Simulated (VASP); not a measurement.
Cl:

```
Cl
1.0
     6.13256    0.00000    0.00000
     0.00000    6.13256    0.00000
     0.00000    0.00000    6.13256
Cl
8
Direct
  0.50000 0.50000 0.50000
  0.00000 0.00000 0.00000
  0.25000 0.00000 0.50000
  0.50000 0.25000 0.00000
  0.50000 0.75000 0.00000
  0.75000 0.00000 0.50000
  0.00000 0.50000 0.75000
  0.00000 0.50000 0.25000
```

| Quantity | Value |
| --- | --- |
| Program | VASP 6.6.1 |
| Task | relaxation of cell and atoms |
| Functional | PBEsol |
| Potentials or basis | VASP PAW PBE potentials, release 64 (Cl) |
| Cutoff | 500 eV |
| k mesh | 4 × 4 × 4 |
| Occupations | gaussian, width 0.1 eV |
| Spin | no spin polarisation |

At the start: pressure -6.3 GPa; volume 28.83 Å³/atom.

Question: Where does the relaxation end?

Answer: Over 7 steps the energy falls by 316.0 meV/atom and the volume is 18.92 Å³/atom (-34.4 %); space group Pm-3n (No. 223, to 0.1 Å) before and after.

The path:
| step | energy change (eV) | largest force (eV/Å) | pressure (GPa) | volume (Å³) |
| --- | --- | --- | --- | --- |
| 1 | 0.0000 | 0.0000 | -6.34 | 230.64 |
| 2 | -1.4393 | 0.0000 | -6.13 | 194.59 |
| 3 | 0.6942 | 0.0000 | 33.50 | 109.32 |
| 4 | -2.2422 | 0.0000 | -4.17 | 170.56 |
| 5 | -2.4670 | 0.0000 | 2.74 | 143.67 |
| 6 | -2.5254 | 0.0000 | -0.52 | 152.90 |
| 7 | -2.5282 | 0.0000 | -0.04 | 151.33 |

Final structure:
```
Cl
1.0
     5.32898    0.00000    0.00000
     0.00000    5.32898    0.00000
     0.00000    0.00000    5.32898
Cl
8
Direct
  0.50000 0.50000 0.50000
  0.00000 0.00000 0.00000
  0.25000 0.00000 0.50000
  0.50000 0.25000 0.00000
  0.50000 0.75000 0.00000
  0.75000 0.00000 0.50000
  0.00000 0.50000 0.75000
  0.00000 0.50000 0.25000
```

Caveat: the volume moved by over 15 % at a fixed basis, so the end points are rough; the PAW data sets were made with another functional, which shifts forces and pressure a little.

The PBEsol cell relaxation behind this (8 atoms in its input) took 12 min (wall time) on one MPI rank of virtual AMD Turin. Command: `mpirun -np 1 vasp_std > vasp.out`. The host was shared with other jobs, which can slow a run.
